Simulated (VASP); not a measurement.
# GaSb (P1) in VASP: a series of runs

GaSb is run at these levels: PBEsol; tasks: single point.

Program: VASP 6.6.1. These are calculated values, not measurements. Logs are shortened: lines on timing, memory, paths and dates and some standing lists are left out, and cuts for length are marked.

## 1. The cell of the first run

The typed cell holds 2 atoms: a = 4.342 Å, b = 4.338 Å, c = 4.317 Å, α = 59.20°, β = 59.94°, γ = 60.02°.

## 2. Single point, PBEsol

INCAR reads:

```
SYSTEM = GaSb
  PREC = Accurate
  ENCUT = 520
  EDIFF = 1E-6
  ISMEAR = 0
  SIGMA = 0.02
  LREAL = .FALSE.
  LASPH = .TRUE.
  NELM = 60
  ALGO = Normal
  ISIF = 2
  LWAVE = .FALSE.
  LCHARG = .FALSE.
  GGA = PS
  NBANDS = 16
```

KPOINTS reads:

```
Automatic mesh
0
G
  3 3 3
  0 0 0
```

POSCAR reads:

```
GaSb
1.0
   -0.0043400000      3.0685300000      3.0725500000
    3.0814400000      0.0152100000      3.0530000000
    3.0687600000      3.0363000000      0.0278900000
Ga Sb
1 1
Direct
    0.9983700000      0.0019500000      0.9969700000
    0.2385500000      0.2593200000      0.2509600000
```

Potentials or basis: VASP PAW PBE potentials, release 64 (Ga_d, Sb).

Command:

```bash
$ cat potpaw_PBE.64/Ga_d/POTCAR potpaw_PBE.64/Sb/POTCAR > POTCAR
$ mpirun -np 1 vasp_std > vasp.out
```

OUTCAR:

```text
SYSTEM = GaSb
   PREC = Accurate
   ENCUT = 520
   EDIFF = 1E-6
   ISMEAR = 0
   LREAL = .FALSE.
   LASPH = .TRUE.
   NELM = 60
   ISIF = 2
   GGA = PS

 ion  position               nearest neighbor table
   1  0.998  0.002  0.997-   2 2.61   2 2.61   2 2.66   2 2.70
   2  0.239  0.259  0.251-   1 2.61   1 2.61   1 2.66   1 2.70

  LATTYP: Found a triclinic cell.
 ALAT       =     4.3411039418
 B/A-ratio  =     1.4028294758
 C/A-ratio  =     2.2413917862
 COS(alpha) =     0.0003879626
 COS(beta)  =     0.6734435899
 COS(gamma) =     0.7053486803

  Lattice vectors:

 A1 = (  -3.0857800000,   3.0533200000,   0.0195500000)
 A2 = (  -0.0170200000,   6.0896200000,   0.0474400000)
 A3 = (  -9.2359800000,   0.0018100000,  -3.0613400000)

Analysis of symmetry for initial positions (statically):
=====================================================================
 Subroutine PRICEL returns:
 Original cell was already a primitive cell.

 Routine SETGRP: Setting up the symmetry group for a
 triclinic supercell.

 Subroutine GETGRP returns: Found  1 space group operations
 (whereof  1 operations were pure point group operations)
 out of a pool of  2 trial point group operations.

The static configuration has the point symmetry C_1 .

Analysis of symmetry for dynamics (positions and initial velocities):
=====================================================================
 Subroutine PRICEL returns:
 Original cell was already a primitive cell.

 Routine SETGRP: Setting up the symmetry group for a
 triclinic supercell.

 Subroutine GETGRP returns: Found  1 space group operations
 (whereof  1 operations were pure point group operations)
 out of a pool of  2 trial point group operations.

The dynamic configuration has the point symmetry C_1 .

 Subroutine INISYM returns: Found  1 space group operations
 (whereof  1 operations are pure point group operations),
 and found     1 'primitive' translations

----------------------------------------------------------------------------------------

                                     Primitive cell

  volume of cell :      57.1292

  direct lattice vectors                    reciprocal lattice vectors
    -0.004340000  3.068530000  3.072550000    -0.162253142  0.162490905  0.162955072
     3.081440000  0.015210000  3.053000000     0.161801579 -0.165047505  0.165060110
     3.068760000  3.036300000  0.027890000     0.163164915  0.165959278 -0.165511672

  length of vectors
     4.342402411  4.337777405  4.317080435     0.281573670  0.284016320  0.285586038

  position of ions in fractional coordinates (direct lattice)
     0.998370000  0.001950000  0.996970000
     0.238550000  0.259320000  0.250960000

  ion indices of the primitive-cell ions
   primitive index   ion index
                 1           1
                 2           2

----------------------------------------------------------------------------------------

 KPOINTS: Automatic mesh

Automatic generation of k-mesh.
 Grid dimensions read from file:
 generate k-points for:    3    3    3

 Generating k-lattice:

  Cartesian coordinates                     Fractional coordinates (reciprocal lattice)
    -0.054084381  0.054163635  0.054318357     0.333333333  0.000000000  0.000000000
     0.053933860 -0.055015835  0.055020037     0.000000000  0.333333333 -0.000000000
     0.054388305  0.055319759 -0.055170557    -0.000000000 -0.000000000  0.333333333

  Length of vectors
     0.093857890  0.094672107  0.095195346

  Shift w.r.t. Gamma in fractional coordinates (k-lattice)
     0.000000000  0.000000000  0.000000000

 Subroutine IBZKPT returns following result:
 ===========================================

 Found     14 irreducible k-points:

 Following reciprocal coordinates:
            Coordinates               Weight
  0.000000  0.000000  0.000000      1.000000
  0.333333  0.000000 -0.000000      2.000000
  0.000000  0.333333  0.000000      2.000000
  0.333333  0.333333  0.000000      2.000000
 -0.333333  0.333333  0.000000      2.000000
  0.000000  0.000000  0.333333      2.000000
  0.333333 -0.000000  0.333333      2.000000
 -0.333333  0.000000  0.333333      2.000000
 -0.000000  0.333333  0.333333      2.000000
  0.333333  0.333333  0.333333      2.000000
 -0.333333  0.333333  0.333333      2.000000
  0.000000 -0.333333  0.333333      2.000000
  0.333333 -0.333333  0.333333      2.000000
 -0.333333 -0.333333  0.333333      2.000000
   k-points           NKPTS =     14   k-points in BZ     NKDIM =     14   number of bands    NBANDS=     16
   number of dos      NEDOS =    301   number of ions     NIONS =      2
   total plane-waves  NPLWV =  32768
   dimension x,y,z NGX =    32 NGY =   32 NGZ =   32
   dimension x,y,z NGXF=    64 NGYF=   64 NGZF=   64
   ions per type =               1   1
   NGX,Y,Z   is equivalent  to a cutoff of  12.25, 12.26, 12.32 a.u.
   NGXF,Y,Z  is equivalent  to a cutoff of  24.50, 24.53, 24.65 a.u.
 SYSTEM =  GaSb
   PREC   = accura    normal or accurate (medium, high low for compatibility)
   ISTART =      0    job   : 0-new  1-cont  2-samecut
   ICHARG =      2    charge: 1-file 2-atom 10-const
   ISPIN  =      1    spin polarized calculation?
   LNONCOLLINEAR =      F non collinear calculations
   LSORBIT =      F    spin-orbit coupling
   LASPH  =      T    aspherical Exc in radial PAW
   ENCUT  =  520.0 eV  38.22 Ry    6.18 a.u.   8.07  8.07  8.03*2*pi/ulx,y,z
   NELM   =     60;   NELMIN=  2; NELMDL= -5     # of ELM steps
   EDIFF  = 0.1E-05   stopping-criterion for ELM
   LREAL  =      F    real-space projection
   EDIFFG = 0.1E-04   stopping-criterion for IOM
   NSW    =      0    number of steps for IOM
   IBRION =     -1    ionic relax: 0-MD 1-quasi-New 2-CG
   NFREE  =      0    steps in history (QN), initial steepest desc. (CG)
   ISIF   =      2    stress and relaxation
   ISYM   =      2    0-nonsym 1-usesym 2-fastsym
   POTIM  = 0.5000    time-step for ionic-motion
   TEBEG  =    0.0;   TEEND  =   0.0 temperature during run
   PSTRESS=    0.0 pullay stress
   NELECT =      18.0000    total number of electrons
   NUPDOWN=      -1.0000    fix difference up-down
   EMIN   =  10.00;   EMAX   =-10.00  energy-range for DOS
   EFERMI =   0.00;   METHOD = LEGACY
   ISMEAR =     0;   SIGMA  =   0.02  broadening in eV -4-tet -1-fermi 0-gaus
   EFERMI_NEDOS =   21; number of points for ismear=-14 and -15
   IALGO  =     38    algorithm
   IMIX   =      4    mixing-type and parameters
     AMIX     =   0.40;   BMIX     =  1.00
     AMIX_MAG =   1.60;   BMIX_MAG =  1.00
  volume/ion in A,a.u.               =      28.56       192.76
  Fermi-wavevector in a.u.,A,eV,Ry     =   1.113985  2.105127 16.884333  1.240963
  Thomas-Fermi vector in A             =   2.250576
   LORBIT       =      0    0 simple, 1 ext, 2 COOP (PROOUT), +10 PAW based schemes
   GGA     = PS    functional components
   LHFCALC =     F    Hartree Fock is set to
   AEXX    =    0.0000 exact exchange contribution
   IVDW    =     0    specifies the selected vdW correction
   LEPSILON=     F    determine dielectric tensor
   LRPA    =     F    only Hartree local field effects (RPA)
 non-spin polarized calculation
 Gauss-broadening in eV      SIGMA  =   0.02
  energy-cutoff  :      520.00
  volume of cell :       57.13
 maximum number of plane-waves:      1549
   NGX = 17   NGY = 17   NGZ = 17

 number of electron      17.9999995 magnetization

 Free energy of the ion-electron system (eV)
  ---------------------------------------------------
  ext. energy  EPLUGINS =         0.00000000
  ---------------------------------------------------
  free energy    TOTEN  =        -7.52432858 eV

  energy without entropy =       -7.52426079  energy(sigma->0) =       -7.52429468

 E-fermi :   4.9153     XC(G=0):  -9.2100

 val. band max:        4.8835722048   @ k =   0.0000   0.0000   0.0000
 cond. band min:       4.9469679967   @ k =   0.0000   0.0000   0.0000
 fundamental gap:      0.0633957919
 Fermi energy:         4.9152701008

 k-point     1 :       0.0000    0.0000    0.0000
  band No.  band energies     occupation
      1     -10.1936      2.00000
      2     -10.1869      2.00000
      3     -10.1865      2.00000
      4     -10.1400      2.00000
      5     -10.1387      2.00000
      6      -6.6734      2.00000
[... 8 lines left out ...]
     15      13.3260      0.00000
     16      13.4938      0.00000

 k-point     2 :       0.3333    0.0000   -0.0000
  band No.  band energies     occupation
      1     -10.2144      2.00000
      2     -10.1775      2.00000
      3     -10.1773      2.00000
      4     -10.1413      2.00000
      5     -10.1404      2.00000
      6      -5.6697      2.00000
[... 8 lines left out ...]
     15      12.8909      0.00000
     16      13.0008      0.00000

 k-point     3 :       0.0000    0.3333    0.0000
  band No.  band energies     occupation
      1     -10.2088      2.00000
      2     -10.1832      2.00000
      3     -10.1790      2.00000
      4     -10.1411      2.00000
      5     -10.1365      2.00000
      6      -5.6062      2.00000
[... 8 lines left out ...]
     15      12.7713      0.00000
     16      12.9396      0.00000

 k-point     4 :       0.3333    0.3333    0.0000
  band No.  band energies     occupation
      1     -10.2239      2.00000
      2     -10.1730      2.00000
      3     -10.1684      2.00000
      4     -10.1485      2.00000
      5     -10.1351      2.00000
      6      -5.2173      2.00000
[... 8 lines left out ...]
     15      14.8153      0.00000
     16      15.3812      0.00000
[... 134 lines left out ...]
 k-point    12 :       0.0000   -0.3333    0.3333
  band No.  band energies     occupation
      1     -10.2243      2.00000
      2     -10.1732      2.00000
      3     -10.1703      2.00000
      4     -10.1420      2.00000
      5     -10.1392      2.00000
      6      -4.3713      2.00000
[... 8 lines left out ...]
     15      12.8667      0.00000
     16      16.6897      0.00000

 k-point    13 :       0.3333   -0.3333    0.3333
  band No.  band energies     occupation
      1     -10.2237      2.00000
      2     -10.1729      2.00000
      3     -10.1713      2.00000
      4     -10.1441      2.00000
      5     -10.1375      2.00000
      6      -4.4292      2.00000
[... 8 lines left out ...]
     15      12.8903      0.00000
     16      16.7913      0.00000

 k-point    14 :      -0.3333   -0.3333    0.3333
  band No.  band energies     occupation
      1     -10.2240      2.00000
      2     -10.1729      2.00000
      3     -10.1714      2.00000
      4     -10.1438      2.00000
      5     -10.1376      2.00000
      6      -4.4159      2.00000
[... 8 lines left out ...]
     15      12.8541      0.00000
     16      16.7267      0.00000

------------------------ aborting loop because EDIFF is reached ----------------------------------------

  FORCE on cell =-STRESS in cart. coord.  units (eV):
  Direction    XX          YY          ZZ          XY          YZ          ZX
  --------------------------------------------------------------------------------------
  -------------------------------------------------------------------------------------
  Total        0.8319545      0.9211507      0.8543001      0.1021561     -0.5640873      0.0410408
  in kB       23.3319849     25.8334729     23.9586598      2.8649446    -15.8197053      1.1509808
  external PRESSURE =      24.3747059 kB  Pullay stress =       0.0000000 kB

 VOLUME and BASIS-vectors are now :
 -----------------------------------------------------------------------------
  energy-cutoff  :      520.00
  volume of cell :       57.13
      direct lattice vectors                 reciprocal lattice vectors
    -0.004340000  3.068530000  3.072550000    -0.162253142  0.162490905  0.162955072
     3.081440000  0.015210000  3.053000000     0.161801579 -0.165047505  0.165060110
     3.068760000  3.036300000  0.027890000     0.163164915  0.165959278 -0.165511672

 POSITION                                       TOTAL-FORCE (eV/Angst)
 -----------------------------------------------------------------------------------
      3.06114      6.09066      3.10130         0.227386     -0.005125      0.010016
      1.56818      1.49793      1.53166        -0.227386      0.005125     -0.010016
 -----------------------------------------------------------------------------------
    total drift:                               -0.000278     -0.000116     -0.000307

  FREE ENERGIE OF THE ION-ELECTRON SYSTEM (eV)
  ---------------------------------------------------
  free  energy   TOTEN  =        -7.5243285842 eV

  energy  without entropy=       -7.5242607857  energy(sigma->0) =       -7.52429468
```

Run time: 25 s. Hardware: 1 thread of Intel Xeon 6975P-C, shared host; peak memory 0.15 GiB.

Results:

| Quantity | Value |
| --- | --- |
| Free energy | -7.5243 eV |
| Pressure | 2.4 GPa |
| Largest force | 0.228 eV/Å |
| Band gap on the k mesh | 0.06 eV, direct |

Forces on the atoms (eV/Å):
```
Ga   0.227 -0.005  0.010
Sb  -0.227  0.005 -0.010
```

Stress tensor (GPa, compression positive):
```
 2.33  0.29  0.12
 0.29  2.58 -1.58
 0.12 -1.58  2.40
```

Caveat: the k points lie up to 0.60 Å⁻¹ apart; the PAW data sets were made with another functional, which shifts forces and pressure a little; spin-orbit coupling is left out, which moves the levels of the heavy elements.

(Part 1 of 3 ends here.)
